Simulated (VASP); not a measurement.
# Zn2InO (P1) in VASP: single point with PBE

Aim: the single point of Zn2InO with PBE.

All numbers are computed with VASP 6.6.1; they aren't measurements. Logs are shortened: lines on timing, memory, paths and dates and some standing lists are left out, and cuts for length are marked.

### 1 The cell of the first run

The typed cell holds 8 atoms: a = 3.219 Å, b = 6.390 Å, c = 6.850 Å, α = 89.88°, β = 89.97°, γ = 89.95°.

### 2 Single point, PBE

INCAR reads:

```
ALGO = Normal
EDIFF = 1E-6
ENCUT = 520
GGA = PE
ISIF = 2
ISMEAR = 0
LASPH = True
LCHARG = False
LREAL = False
LWAVE = False
NBANDS = 53
NELM = 100
PREC = Accurate
SIGMA = 0.2
```

KPOINTS reads:

```
k-points
0
Gamma
  6 4 4
```

POSCAR reads:

```
Zn2InO
1.0
   -0.0014651359     -3.2190893028     -0.0009187669
   -6.3901171872     -0.0030040065     -0.0073361393
   -0.0070037907     -0.0021560102     -6.8503398967
Zn In O
4 2 2
Direct
    0.0000338586      0.7496681711      0.1769698811
    0.0001075954      0.2495245122      0.1768847951
    0.4999755045      0.9998302294      0.8238659045
    0.5000966224      0.5001768762      0.8240562664
    0.4999891180      0.7502834172      0.4994906610
    0.5000127365      0.2505415888      0.4995548456
    0.9998126676      0.9999511394      0.9995085432
   -0.0000281030      0.5000240657      0.9996691032
```

Potentials or basis: VASP PAW PBE potentials, release 64 (Zn, In_d, O).

The run is started by

```sh
cat potpaw_PBE.64/Zn/POTCAR potpaw_PBE.64/In_d/POTCAR potpaw_PBE.64/O/POTCAR > POTCAR
mpirun -np 1 vasp_std > vasp.out
```

OUTCAR:

```text
EDIFF = 1E-6
   ENCUT = 520
   GGA = PE
   ISIF = 2
   ISMEAR = 0
   LASPH = True
   LREAL = False
   NELM = 100
   PREC = Accurate

 ion  position               nearest neighbor table
   1  0.000  0.750  0.177-   7 2.01   8 2.01   5 2.73   5 2.73
   2  0.000  0.250  0.177-   8 2.01   7 2.01   6 2.73   6 2.73
   3  0.500  1.000  0.824-   7 2.01   7 2.01   6 2.74   5 2.74
   4  0.500  0.500  0.824-   8 2.01   8 2.01   5 2.74   6 2.74
   5  0.500  0.750  0.499-   1 2.73   1 2.73   4 2.74   3 2.74   6 3.19   6 3.20
   6  0.500  0.251  0.500-   2 2.73   2 2.73   3 2.74   4 2.74   5 3.19   5 3.20
   7  1.000  1.000  1.000-   1 2.01   2 2.01   3 2.01   3 2.01
   8  1.000  0.500  1.000-   2 2.01   1 2.01   4 2.01   4 2.01

  LATTYP: Found a triclinic cell.
 ALAT       =     6.3901221044
 B/A-ratio  =     1.4644366706
 C/A-ratio  =     0.5037602905
 COS(alpha) =     0.0001923641
 COS(beta)  =     0.0009255686
 COS(gamma) =     0.6812674814

  Lattice vectors:

 A1 = (   6.3901171872,   0.0030040065,   0.0073361393)
 A2 = (   6.3831133965,   0.0008479963,  -6.8430037574)
 A3 = (   0.0014651359,   3.2190893028,   0.0009187669)

Analysis of symmetry for initial positions (statically):
=====================================================================
 Subroutine PRICEL returns:
 Original cell was already a primitive cell.

 Routine SETGRP: Setting up the symmetry group for a
 triclinic supercell.

 Subroutine GETGRP returns: Found  1 space group operations
 (whereof  1 operations were pure point group operations)
 out of a pool of  2 trial point group operations.

The static configuration has the point symmetry C_1 .

Analysis of symmetry for dynamics (positions and initial velocities):
=====================================================================
 Subroutine PRICEL returns:
 Original cell was already a primitive cell.

 Routine SETGRP: Setting up the symmetry group for a
 triclinic supercell.

 Subroutine GETGRP returns: Found  1 space group operations
 (whereof  1 operations were pure point group operations)
 out of a pool of  2 trial point group operations.

The dynamic configuration has the point symmetry C_1 .

 Subroutine INISYM returns: Found  1 space group operations
 (whereof  1 operations are pure point group operations),
 and found     1 'primitive' translations

----------------------------------------------------------------------------------------

                                     Primitive cell

  volume of cell :     140.9137

  direct lattice vectors                    reciprocal lattice vectors
    -0.001465136 -3.219089303 -0.000918767     0.000145924 -0.310646959  0.000097621
    -6.390117187 -0.003004007 -0.007336139    -0.156491870  0.000071180  0.000159975
    -0.007003791 -0.002156010 -6.850339897     0.000167570  0.000041588 -0.145978342

  length of vectors
     3.219089767  6.390122104  6.850343816     0.310647009  0.156491968  0.145978445

  position of ions in fractional coordinates (direct lattice)
     0.000033859  0.749668171  0.176969881
     0.000107595  0.249524512  0.176884795
     0.499975505  0.999830229  0.823865905
     0.500096622  0.500176876  0.824056266
     0.499989118  0.750283417  0.499490661
     0.500012736  0.250541589  0.499554846
     0.999812668  0.999951139  0.999508543
     0.999971897  0.500024066  0.999669103

  ion indices of the primitive-cell ions
   primitive index   ion index
                 1           1
                 2           2
                 3           3
                 4           4
                 5           5
                 6           6
                 7           7
                 8           8

----------------------------------------------------------------------------------------

 KPOINTS: k-points

Automatic generation of k-mesh.
 Grid dimensions read from file:
 generate k-points for:    6    4    4

 Generating k-lattice:

  Cartesian coordinates                     Fractional coordinates (reciprocal lattice)
     0.000024321 -0.051774493  0.000016270     0.166666667 -0.000000000  0.000000000
    -0.039122967  0.000017795  0.000039994     0.000000000  0.250000000  0.000000000
     0.000041893  0.000010397 -0.036494586     0.000000000  0.000000000  0.250000000

  Length of vectors
     0.051774501  0.039122992  0.036494611

  Shift w.r.t. Gamma in fractional coordinates (k-lattice)
     0.000000000  0.000000000  0.000000000

 Subroutine IBZKPT returns following result:
 ===========================================

 Found     52 irreducible k-points:

 Following reciprocal coordinates:
            Coordinates               Weight
  0.000000  0.000000  0.000000      1.000000
  0.166667 -0.000000  0.000000      2.000000
  0.333333 -0.000000  0.000000      2.000000
  0.500000 -0.000000  0.000000      1.000000
  0.000000  0.250000  0.000000      2.000000
  0.166667  0.250000  0.000000      2.000000
[... 16 lines left out ...]
  0.333333  0.250000  0.250000      2.000000
  0.500000  0.250000  0.250000      2.000000
 [... further k-points ...]
   k-points           NKPTS =     52   k-points in BZ     NKDIM =     52   number of bands    NBANDS=     53
   number of dos      NEDOS =    301   number of ions     NIONS =      8
   total plane-waves  NPLWV =  62208
   dimension x,y,z NGX =    24 NGY =   48 NGZ =   54
   dimension x,y,z NGXF=    48 NGYF=   96 NGZF=  108
   ions per type =               4   2   2
   NGX,Y,Z   is equivalent  to a cutoff of  12.39, 12.49, 13.10 a.u.
   NGXF,Y,Z  is equivalent  to a cutoff of  24.79, 24.98, 26.21 a.u.
 SYSTEM =  unknown system
   PREC   = accura    normal or accurate (medium, high low for compatibility)
   ISTART =      0    job   : 0-new  1-cont  2-samecut
   ICHARG =      2    charge: 1-file 2-atom 10-const
   ISPIN  =      1    spin polarized calculation?
   LNONCOLLINEAR =      F non collinear calculations
   LSORBIT =      F    spin-orbit coupling
   LASPH  =      T    aspherical Exc in radial PAW
   ENCUT  =  520.0 eV  38.22 Ry    6.18 a.u.   5.99 11.88 12.74*2*pi/ulx,y,z
   NELM   =    100;   NELMIN=  2; NELMDL= -5     # of ELM steps
   EDIFF  = 0.1E-05   stopping-criterion for ELM
   LREAL  =      F    real-space projection
   EDIFFG = 0.1E-04   stopping-criterion for IOM
   NSW    =      0    number of steps for IOM
   IBRION =     -1    ionic relax: 0-MD 1-quasi-New 2-CG
   NFREE  =      0    steps in history (QN), initial steepest desc. (CG)
   ISIF   =      2    stress and relaxation
   ISYM   =      2    0-nonsym 1-usesym 2-fastsym
   POTIM  = 0.5000    time-step for ionic-motion
   TEBEG  =    0.0;   TEEND  =   0.0 temperature during run
   PSTRESS=    0.0 pullay stress
   NELECT =      86.0000    total number of electrons
   NUPDOWN=      -1.0000    fix difference up-down
   EMIN   =  10.00;   EMAX   =-10.00  energy-range for DOS
   EFERMI =   0.00;   METHOD = LEGACY
   ISMEAR =     0;   SIGMA  =   0.20  broadening in eV -4-tet -1-fermi 0-gaus
   EFERMI_NEDOS =   21; number of points for ismear=-14 and -15
   IALGO  =     38    algorithm
   IMIX   =      4    mixing-type and parameters
     AMIX     =   0.40;   BMIX     =  1.00
     AMIX_MAG =   1.60;   BMIX_MAG =  1.00
  volume/ion in A,a.u.               =      17.61       118.87
  Fermi-wavevector in a.u.,A,eV,Ry     =   1.388641  2.624150 26.236425  1.928323
  Thomas-Fermi vector in A             =   2.512747
   LORBIT       =      0    0 simple, 1 ext, 2 COOP (PROOUT), +10 PAW based schemes
   GGA     = PE    functional components
   LHFCALC =     F    Hartree Fock is set to
   AEXX    =    0.0000 exact exchange contribution
   IVDW    =     0    specifies the selected vdW correction
   LEPSILON=     F    determine dielectric tensor
   LRPA    =     F    only Hartree local field effects (RPA)
 non-spin polarized calculation
 Gauss-broadening in eV      SIGMA  =   0.20
  energy-cutoff  :      520.00
  volume of cell :      140.91
 maximum number of plane-waves:      3829
   NGX = 11   NGY = 23   NGZ = 25

 number of electron      86.0000093 magnetization

 Free energy of the ion-electron system (eV)
  ---------------------------------------------------
  ext. energy  EPLUGINS =         0.00000000
  ---------------------------------------------------
  free energy    TOTEN  =       -24.10907942 eV

  energy without entropy =      -24.07352174  energy(sigma->0) =      -24.09130058

 E-fermi :   3.9456     XC(G=0): -10.3700

 val. band max:        3.9092171007   @ k =   0.3333   0.2500   0.2500
 cond. band min:       4.0171565427   @ k =   0.1667  -0.0000   0.0000
 fundamental gap:      0.1079394420
 Fermi energy:         3.9455530900

 k-point     1 :       0.0000    0.0000    0.0000
  band No.  band energies     occupation
      1     -15.1921      2.00000
      2     -14.9220      2.00000
      3     -10.7682      2.00000
      4     -10.5966      2.00000
      5     -10.5256      2.00000
      6     -10.5189      2.00000
[... 45 lines left out ...]
     52      11.9380      0.00000
     53      12.4342      0.00000

 k-point     2 :       0.1667   -0.0000    0.0000
  band No.  band energies     occupation
      1     -15.1292      2.00000
      2     -14.8698      2.00000
      3     -10.7094      2.00000
      4     -10.5176      2.00000
      5     -10.4972      2.00000
      6     -10.4774      2.00000
[... 45 lines left out ...]
     52      10.9537      0.00000
     53      11.5802      0.00000

 k-point     3 :       0.3333   -0.0000    0.0000
  band No.  band energies     occupation
      1     -14.9995      2.00000
      2     -14.7627      2.00000
      3     -10.6365      2.00000
      4     -10.5524      2.00000
      5     -10.5016      2.00000
      6     -10.4731      2.00000
[... 45 lines left out ...]
     52       9.9950      0.00000
     53      10.5374      0.00000
[... 1065 lines left out ...]
 k-point    23 :       0.3333    0.2500    0.2500
  band No.  band energies     occupation
      1     -14.9659      2.00000
      2     -14.7985      2.00000
      3     -10.5739      2.00000
      4     -10.5257      2.00000
      5     -10.4751      2.00000
      6     -10.4681      2.00000
[... 45 lines left out ...]
     52       9.9708      0.00000
     53      10.5525      0.00000

 k-point    24 :       0.5000    0.2500    0.2500
  band No.  band energies     occupation
      1     -14.9008      2.00000
      2     -14.7417      2.00000
      3     -10.5708      2.00000
      4     -10.5527      2.00000
      5     -10.5144      2.00000
      6     -10.4912      2.00000
[... 45 lines left out ...]
     52       9.4492      0.00000
     53      10.3186      0.00000

 [... further k-points ...]
[... 5 lines left out ...]
  --------------------------------------------------------------------------------------
  -------------------------------------------------------------------------------------
  Total        0.3057226      0.2607973      0.4558064     -0.0078698     -0.0237450     -0.0623007
  in kB        3.4760404      2.9652438      5.1824810     -0.0894792     -0.2699785     -0.7083541
  external PRESSURE =       3.8745884 kB  Pullay stress =       0.0000000 kB

 VOLUME and BASIS-vectors are now :
 -----------------------------------------------------------------------------
  energy-cutoff  :      520.00
  volume of cell :      140.91
      direct lattice vectors                 reciprocal lattice vectors
    -0.001465136 -3.219089303 -0.000918767     0.000145924 -0.310646959  0.000097621
    -6.390117187 -0.003004007 -0.007336139    -0.156491870  0.000071180  0.000159975
    -0.007003791 -0.002156010 -6.850339897     0.000167570  0.000041588 -0.145978342

 POSITION                                       TOTAL-FORCE (eV/Angst)
 -----------------------------------------------------------------------------------
     -4.79171     -0.00274     -1.21780         0.002583      0.000225     -0.067949
     -1.59573     -0.00148     -1.21355         0.001493      0.000604     -0.069839
     -6.39554     -1.61425     -5.65156        -0.002209     -0.001498      0.070029
     -3.20269     -1.61313     -5.64919         0.001209     -0.002027      0.070548
     -4.79863     -1.61284     -3.42764        -0.004408      0.001216     -0.002602
     -1.60522     -1.61142     -3.42442         0.003005      0.001123     -0.001646
     -6.39827     -3.22365     -6.85523        -0.001305     -0.000504     -0.000949
     -3.20368     -3.22266     -6.85266        -0.000368      0.000862      0.002408
 -----------------------------------------------------------------------------------
    total drift:                               -0.000547      0.000123      0.000133

  FREE ENERGIE OF THE ION-ELECTRON SYSTEM (eV)
  ---------------------------------------------------
  free  energy   TOTEN  =       -24.1090794173 eV

  energy  without entropy=      -24.0735217413  energy(sigma->0) =      -24.09130058
```

It took 9.4 min on 1 thread of Oxide Virtual Turin-like, shared host; peak memory 0.4 GiB.

What came out:

| Property | Result |
| --- | --- |
| Free energy | -24.1091 eV |
| Pressure | 0.4 GPa |
| Largest force | 0.071 eV/Å |
| Band gap on the k mesh | zero (band 43 reaches 5.62 eV, above the bottom of band 44 at 3.19 eV) |

Forces on the atoms (eV/Å):
```
Zn   0.003  0.000 -0.068
Zn   0.001  0.001 -0.070
Zn  -0.002 -0.001  0.070
Zn   0.001 -0.002  0.071
In  -0.004  0.001 -0.003
In   0.003  0.001 -0.002
O   -0.001 -0.001 -0.001
O    0.000  0.001  0.002
```

Stress tensor (GPa, compression positive):
```
 0.35 -0.01 -0.07
-0.01  0.30 -0.03
-0.07 -0.03  0.52
```

Levels at points of the mesh, in eV from the Fermi level:
| k point | band 41 | band 42 | band 43 | band 44 | band 45 | band 46 |
| --- | --- | --- | --- | --- | --- | --- |
| (0.00, 0.00, 0.00) | -2.55 | -1.55 | -1.53 | -0.76 | 2.60 | 3.55 |
| (0.50, 0.00, 0.00) | -1.96 | -1.61 | -0.73 | -0.70 | 1.29 | 2.58 |
| (0.00, 0.50, 0.00) | -1.44 | -1.44 | 0.68 | 0.69 | 1.54 | 1.55 |
| (0.50, 0.50, 0.00) | -2.15 | -2.15 | -0.69 | -0.69 | 2.70 | 2.71 |
| (0.00, 0.00, 0.50) | -2.55 | -2.10 | -0.44 | 0.86 | 1.89 | 3.01 |
| (0.50, 0.00, 0.50) | -1.48 | -0.84 | -0.80 | -0.48 | -0.23 | 0.84 |
| (0.00, 0.50, 0.50) | -2.70 | -2.70 | 1.21 | 1.22 | 3.07 | 3.07 |
| (0.50, 0.50, 0.50) | -1.61 | -1.61 | -0.23 | -0.23 | 1.99 | 1.99 |

Caveat: spin-orbit coupling is left out, which moves the levels of the heavy elements.
